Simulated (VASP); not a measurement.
The system is SiSn2Ge3.

```xyz
6
Lattice="4.8101 0.0000 0.0000 -2.4051 4.1657 0.0000 0.0000 0.0000 6.4868" Properties=species:S:1:pos:R:3 pbc="T T T"
Si    0.0000    0.0000    0.0000
Sn    0.0000    2.7771    1.0875
Sn    2.4051    1.3886    5.3992
Ge    0.0000    2.7771    4.0872
Ge    2.4051    1.3886    2.3996
Ge    0.0000    0.0000    3.2434
```

The cell was generated, and may not be a known phase.

| Item | Value |
| --- | --- |
| Program | VASP 6.6.1 |
| Task | relaxation of cell and atoms |
| Functional | PBE |
| Potentials or basis | VASP PAW PBE potentials, release 64 (Si, Sn_d, Ge_d) |
| Cutoff | 600 eV |
| k mesh | 6 × 6 × 4 |
| Occupations | gaussian, width 0.1 eV |
| Spin | no spin polarisation |

At the start: pressure 0.4 GPa; volume 21.66 Å³/atom.

Q: Where does the relaxation end?

A: Over 30 steps the energy falls by 57.0 meV/atom and the volume is 21.82 Å³/atom (+0.7 %); space group P-3m1 (No. 164, to 0.1 Å) before and after.

The path:
| step | energy change (eV) | largest force (eV/Å) | pressure (GPa) | volume (Å³) |
| --- | --- | --- | --- | --- |
| 1 | 0.0000 | 0.1660 | 0.43 | 129.98 |
| 2 | -0.0603 | 0.1288 | -0.22 | 131.05 |
| 3 | -0.1011 | 0.5120 | -1.94 | 133.92 |
| 4 | -0.1053 | 0.3734 | -1.49 | 132.98 |
| 5 | -0.1456 | 0.4507 | -0.47 | 130.24 |
| 6 | -0.1497 | 0.4997 | -0.04 | 129.22 |
| 7 | -0.1749 | 0.3659 | 0.25 | 128.30 |
| 8 | -0.1953 | 0.1374 | 0.93 | 126.57 |
| 9 | -0.2053 | 0.1787 | -0.24 | 129.07 |
| 10 | -0.2053 | 0.1784 | -0.18 | 129.03 |
| 11 | -0.2110 | 0.1940 | -0.24 | 129.13 |
| 12 | -0.2273 | 0.2113 | -0.25 | 129.44 |
| 13 | -0.2453 | 0.1776 | -0.44 | 130.03 |
| 14 | -0.2490 | 0.2725 | -0.38 | 131.14 |
| 15 | -0.2514 | 0.2165 | -0.40 | 130.53 |
| 16 | -0.2528 | 0.2134 | -0.45 | 130.54 |
| 17 | -0.2570 | 0.2097 | -0.39 | 130.55 |
| 18 | -0.2649 | 0.1971 | -0.34 | 130.58 |
| 19 | -0.2788 | 0.1673 | -0.26 | 130.65 |
| 20 | -0.2995 | 0.1312 | -0.13 | 130.77 |
| 21 | -0.3255 | 0.1100 | 0.14 | 131.01 |
| 22 | -0.3269 | 0.1095 | 0.16 | 131.13 |
| 23 | -0.3273 | 0.1087 | 0.12 | 131.09 |
| 24 | -0.3348 | 0.0337 | 0.07 | 131.18 |
| 25 | -0.3391 | 0.0742 | -0.02 | 131.30 |
| 26 | -0.3391 | 0.0821 | -0.04 | 131.31 |
| 27 | -0.3397 | 0.0714 | 0.00 | 131.26 |
| 28 | -0.3411 | 0.0490 | 0.09 | 131.12 |
| 29 | -0.3415 | 0.0173 | 0.29 | 130.82 |
| 30 | -0.3417 | 0.0284 | 0.21 | 130.94 |

Final structure:
```yaml
crystal:
  lattice:
    - [5.07256, 0.00000, 0.00000]
    - [-2.53628, 4.39296, 0.00000]
    - [0.00000, 0.00000, 5.87611]
  atoms:
    - { symbol: Si, position: [0.00000, 0.00000, 0.00000] }
    - { symbol: Sn, position: [0.33333, 0.66667, 0.08123] }
    - { symbol: Sn, position: [0.66667, 0.33333, 0.91877] }
    - { symbol: Ge, position: [0.33333, 0.66667, 0.55389] }
    - { symbol: Ge, position: [0.66667, 0.33333, 0.44611] }
    - { symbol: Ge, position: [0.00000, 0.00000, 0.50000] }
```

The PBE cell relaxation behind this (6 atoms in its input) took 27 min (wall time) on one MPI rank of Intel Xeon 6975P-C (Granite Rapids). Command: `mpirun -np 1 vasp_std > vasp.out`. The host was shared, so the time is rough.
